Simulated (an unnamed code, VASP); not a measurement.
## Two plane-wave programs on GaSb

The input INCAR:

```
PREC = Accurate ; ENCUT = 520
EDIFF = 1E-6 ; ISMEAR = 0
SIGMA = 0.15 ; LREAL = False
LASPH = True ; NELM = 60
ALGO = Normal ; ISIF = 2
LWAVE = False ; LCHARG = True
GGA = CA ; LELF = True
LVHAR = True ; NBANDS = 16
```

KPOINTS

```
regular mesh
0
Gamma
  18 18 18
```

The input POSCAR:

```
GaSb
1.0
   -1.4646749530      2.4564117885      2.7491458060
    1.4646749530     -2.4564117885      2.7491458060
    1.4646749530      2.4564117885     -2.7491458060
Ga Sb
1 1
Direct
    0.0000000000      0.0000000000      0.0000000000
    0.5000000000      0.5000000000      0.0000000000
```

Input for the unnamed code:

```yaml
crystal:
  lattice:
    - [-1.464674953, 2.4564117885, 2.749145806]
    - [1.464674953, -2.4564117885, 2.749145806]
    - [1.464674953, 2.4564117885, -2.749145806]
  atoms:
    - { symbol: Ga, position: [0.0, 0.0, 0.0] }
    - { symbol: Sb, position: [0.5, 0.5, 0.0] }
basis:
  ecutwfc: 420
kpoints:
  mp_grid: { grid: [18, 18, 18] }
hamiltonian:
  xc: lda
  pseudopotentials: { kind: paw, paw: { folder: soft_1 } }
scf:
  occupations: { method: gaussian, width: 0.15 }
output:
  forces: true
  stress: true
  eigenvalues: true
```

Change from the starting cell: volume 19.782 Å^3 an atom, stretch along a over the lengths across it, relative to the relaxed cell 0.9480.

Alike in both runs: task single point; functional LDA; k mesh 18 × 18 × 18; occupations gaussian, width 0.15 eV; no spin polarisation.

|  | VASP | unnamed code |
| --- | --- | --- |
| version | VASP 6.6.1 | unnamed code |
| potentials or method | VASP PAW LDA potentials, release 64 (Ga_d, Sb), cutoff 520 eV | scalar-relativistic, plane waves, PAW |
| valence electrons in the cell | 18 | 28 |

```tsv
	VASP	unnamed code	unnamed code less VASP
gap on the k mesh at the Fermi level (eV)	none	none	-
pressure (GPa)	10.2	9.9	-0.30
traceless stress, the component that is largest in VASP (GPa)	-4.26	-4.17	+0.092
```

LDA's correlation is that of Perdew and Zunger in VASP and of Perdew and Wang (1992) in the unnamed code. A gap of «none» marks a metal or a gap that the smearing closes. VASP's potentials hold 18 valence electrons a cell and the unnamed code's 28, so a difference there can come from the potentials and not from the codes.

Neither program's run includes spin-orbit coupling.

Time and hardware:

- unnamed code: 33 s of wall time on 2 threads of an Arm Neoverse N1, started by `dft run input.yaml --threads 2 --pin off --max-ram 4096MiB --backend cpu --events-out ev --progress --plain --runs-dir out`.

Each run was timed once on a shared host, so it is rough. A run may also have computed things that aren't shown. The unnamed code was a development build.
